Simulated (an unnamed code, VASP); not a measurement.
BaTiO3 in VASP and in the unnamed code

```xyz
5
Lattice="4.0379 0.0000 0.0000 0.0000 2.8742 2.8826 0.0000 -2.8742 2.8826" Properties=species:S:1:pos:R:3 pbc="T T T"
Ba    0.0000    0.0000    0.0000
Ti    2.0190    0.0000    2.9541
O     0.0000    0.0000    2.8099
O     2.0190   -1.3986    4.3155
O     2.0190    1.3986    4.3155
```

Alike in both runs: task single point; functional r2SCAN; k mesh 6 × 6 × 6; no spin polarisation.

|  | VASP | unnamed code |
| --- | --- | --- |
| version | VASP 6.6.1 | unnamed code |
| potentials or method | VASP PAW PBE potentials, release 64 (Ba_sv, Ti_sv, O), cutoff 520 eV | plane waves, PAW |
| occupations | gaussian, width 0.01 eV | fixed |
| valence electrons in the cell | 40 | 40 |

The unnamed code gave:

| Quantity | Value |
| --- | --- |
| pressure (GPa) | -7.2 |
| traceless stress, the component that is largest in VASP (GPa) | -0.37 |

What did VASP give for the same quantities?

Pressure (GPa): -5.5; traceless stress, the component that is largest in VASP (GPa): -0.36.

VASP's potentials were made for PBE, not for r2SCAN.

Neither program's run includes spin-orbit coupling.
